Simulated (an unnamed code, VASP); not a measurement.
# Be2Pd: VASP beside the unnamed code

Contents of INCAR:

```
SYSTEM = Be2Pd
PREC = Accurate
ENCUT = 600
EDIFF = 1E-6
ISMEAR = 0
SIGMA = 0.1
LREAL = .False.
LASPH = .True.
NELM = 100
ALGO = Fast
ISIF = 3
LWAVE = .False.
LCHARG = .False.
GGA = PE
IBRION = 2
NSW = 100
EDIFFG = -0.01
```

File KPOINTS:

```
regular mesh
0
Gamma
  12 12 18
  0 0 0
```

Contents of POSCAR:

```
Be2Pd
1.0
    3.7216343333      0.0000000000      0.0000000000
   -1.8608171667      3.2230298763      0.0000000000
    0.0000000000      0.0000000000      2.6155448087
Be Pd
2 1
Direct
    0.3333333333      0.6666666667      0.5000000000
    0.6666666667      0.3333333333      0.5000000000
    0.0000000000      0.0000000000      0.0000000000
```

Input for the unnamed code:

```yaml
crystal:
  lattice:
    - [3.7216343333, 0.0, 0.0]
    - [-1.8608171667, 3.2230298763, 0.0]
    - [0.0, 0.0, 2.6155448087]
  atoms:
    - { symbol: Be, position: [0.3333333333, 0.6666666667, 0.5] }
    - { symbol: Be, position: [0.6666666667, 0.3333333333, 0.5] }
    - { symbol: Pd, position: [0.0, 0.0, 0.0] }
basis:
  ecutwfc: 420
kpoints:
  mp_grid: { grid: [12, 12, 18] }
hamiltonian:
  xc: pbe
scf:
  occupations: { method: gaussian, width: 0.1 }
output:
  forces: true
  stress: true
  eigenvalues: true
relax:
  adjacent_minimum: "off"
  f_tol: 0.01
  max_steps: 80
  cell: { stress_tol: 0.05 }
```

Alike in both runs: task relaxation of cell and atoms; functional PBE; k mesh 12 × 12 × 18; occupations gaussian, width 0.1 eV; no spin polarisation.

|  | VASP | unnamed code |
| --- | --- | --- |
| version | VASP 6.6.1 | unnamed code |
| potentials or method | VASP PAW PBE potentials, release 64 (Be, Pd) | scalar-relativistic, plane waves, PAW |
| plane-wave cutoff (eV) | 600 | 420 |
| valence electrons in the cell | 14 | 22 |

VASP gave:

| Quantity | Value |
| --- | --- |
| gap on the k mesh at the Fermi level, each at its own relaxed structure (eV) | none |
| relaxed volume (Å³/atom) | 10.44 |
| relaxed length of the cell vector where the two differ most in proportion (Å) | 2.622 |

Question: Estimate the unnamed code's values.

Answer: gap on the k mesh at the Fermi level, each at its own relaxed structure (eV): none; relaxed volume (Å³/atom): 10.44; relaxed length of the cell vector where the two differ most in proportion (Å): 2.623.

A gap of «none» marks a metal or a gap that the smearing closes. VASP's potentials hold 14 valence electrons a cell and the unnamed code's 22, so a difference there can come from the potentials and not from the codes.

Cost of the runs:

- unnamed code: 11 s of wall time on 1 thread of an Intel Xeon 6975P-C (Granite Rapids), started by `dft run input.yaml --threads 1 --pin off --max-ram 2560MiB --backend cpu --events-out ev --progress --plain --runs-dir out`.

Each time is that of a single run on a host shared with other jobs, which can slow it. The unnamed code's time covers its whole relaxation, of 4 steps. The unnamed code was a development build.
